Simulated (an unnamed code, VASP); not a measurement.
# MoSe: VASP beside the unnamed code

```
Mo Se
1.0
     0.00000    2.48218    2.48218
     4.96437    2.48218    2.48218
     4.96437    4.96437    0.00000
Mo Se
2 2
Direct
  0.00000 0.00000 0.00000
  0.00000 0.00000 0.50000
  0.50000 0.50000 0.00000
  0.50000 0.50000 0.50000
```

Alike in both runs: task single point; functional PBE; k mesh 14 × 14 × 7; occupations gaussian, width 0.1 eV; collinear spin.

|  | VASP | unnamed code |
| --- | --- | --- |
| version | VASP 6.6.1 | unnamed code |
| potentials or method | VASP PAW PBE potentials, release 64 (Mo_sv, Se) | scalar-relativistic, plane waves, PAW |
| plane-wave cutoff (eV) | 520 | 420 |
| valence electrons in the cell | 40 | 60 |

|  | VASP | unnamed code | unnamed code less VASP |
| --- | --- | --- | --- |
| gap on the k mesh at the Fermi level (eV) | none | none | - |
| net moment per atom (μB) | 0.00 | 0.00 | 0.000 |

A gap of «none» marks a metal or a gap that the smearing closes. VASP's potentials hold 40 valence electrons a cell and the unnamed code's 60, so a difference there can come from the potentials and not from the codes. The unnamed code's warnings: seeded moment not kept.

How long it took:

|  | VASP | unnamed code |
| --- | --- | --- |
| wall time | not given | 20 s |
| run on | 1 core | 1 thread |
| processor | AMD EPYC 9R45 (Zen 5) | Intel Xeon 6975P-C (Granite Rapids) |
| launch command | `mpirun -np 1 vasp_std > vasp.out` | `dft run input.yaml --threads 1 --pin off --max-ram 2560MiB --backend cpu --events-out ev --progress --plain --runs-dir out` |

Each time is that of a single run on a host shared with other jobs, which can slow it. A run may also have computed things that aren't shown. The unnamed code was a development build. These times show the scale of the cost.
